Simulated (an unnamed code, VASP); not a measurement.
**Si16HF: VASP beside the unnamed code**

```
CELL_PARAMETERS angstrom
7.73507 0.00000 0.00000
0.00000 7.73507 0.00000
0.00000 0.00000 22.11151
ATOMIC_POSITIONS crystal
Si 0.00000 0.25000 0.18090
Si 0.00000 0.75000 0.18090
Si 0.50000 0.25000 0.18090
Si 0.50000 0.75000 0.18090
Si 0.00000 0.00000 0.24274
Si 0.00000 0.50000 0.24274
Si 0.50000 0.00000 0.24274
Si 0.50000 0.50000 0.24274
Si 0.25000 0.00000 0.30620
Si 0.25000 0.50000 0.30620
Si 0.75000 0.00000 0.30620
Si 0.75000 0.50000 0.30620
Si 0.25000 0.25000 0.36685
Si 0.25000 0.75000 0.36685
Si 0.75000 0.25000 0.36685
Si 0.75000 0.75000 0.36685
F 0.06707 0.25000 0.43197
H 0.43293 0.25000 0.43197
```

Alike in both runs: task single point; functional PBE; k mesh 4 × 4 × 1; occupations gaussian, width 0.05 eV; no spin polarisation.

|  | VASP | unnamed code |
| --- | --- | --- |
| version | VASP 6.6.1 | unnamed code |
| potentials or method | VASP PAW PBE potentials, release 64 (Si, F, H) | scalar-relativistic, plane waves, PAW |
| plane-wave cutoff (eV) | 520 | 420 |
| valence electrons in the cell | 72 | 72 |

```csv
,VASP,unnamed code,unnamed code less VASP
gap on the k mesh at the Fermi level (eV),none,none,-
rms of the force components (eV/Å),0.778,0.785,+0.0073
"work function, face that differs most (eV)",5.75,5.74,-0.003
```

Atom by atom the forces differ by 0.010 eV/Å (rms over components). A gap of «none» marks a metal or a gap that the smearing closes. The functional is the same, so the differences come from potentials, cutoffs and numerics.

Time and hardware:

|  | VASP | unnamed code |
| --- | --- | --- |
| wall time | not given | 65 s |
| run on | 1 core | 1 thread |
| processor | virtual AMD Turin | Arm Neoverse V2 |
| launch command | `mpirun -np 1 vasp_std > vasp.out` | `dft run input.yaml --threads 1 --pin off --max-ram 3072MiB --backend cpu --events-out ev --progress --plain --runs-dir out` |

Each run was timed once on a host shared with other jobs, which can slow it. A time includes anything else that the run computed. The unnamed code was a development build. These times show the scale of the cost.
